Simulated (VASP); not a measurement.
MoH5, 6 atoms in the cell. The structure is tetragonal, space group P4/mmm (No. 123). Conventional cell: a = 2.700 Å, b = 2.700 Å, c = 4.826 Å, α = 90.00°, β = 90.00°, γ = 90.00°. Within 1.2 Å of H (site symmetry 4mm) lie 1 H at 0.85 Å. Within 1.3 Å of H (site symmetry 4mm) lie 1 H at 0.95 Å. Within 1.3 Å of H (site symmetry 4/mmm) lie 2 H at 0.95 Å. Within 2.9 Å of Mo (site symmetry 4/mmm) lie 12 H at 1.99 to 2.84 Å and 4 Mo at 2.70 Å. The cell was generated, and may not be a known phase.

| Property | Result |
| --- | --- |
| Program | VASP 6.6.1 |
| Task | single point |
| Functional | PBE |
| Potentials or basis | VASP PAW PBE potentials, release 64 (H, Mo_sv) |
| Cutoff | 500 eV |
| k mesh | 6 × 6 × 4 |
| Occupations | gaussian, width 0.1 eV |
| Spin | collinear spin |
| Starting moments | [0.0, 0.0, 0.0, 0.0, 0.0, 1.0] μB |
| Dipole correction | no |
| Further INCAR settings | ALGO = Normal; EDIFF = 1e-06; NBANDS = 22 |

Potentials or basis: VASP PAW PBE potentials, release 64 (H, Mo_sv).

Run with:

```console
$ cat potpaw_PBE.64/H/POTCAR potpaw_PBE.64/Mo_sv/POTCAR > POTCAR
$ mpirun -np 1 vasp_std > vasp.out
```

Hardware: 1 thread of Intel Xeon 8259CL, with other jobs on the host.

Estimate the wall time of this run.

Wall time 60 s on 1 thread of Intel Xeon 8259CL, on a shared host, peak memory 0.17 GiB. Counts: scf iterations 15, k points 30.
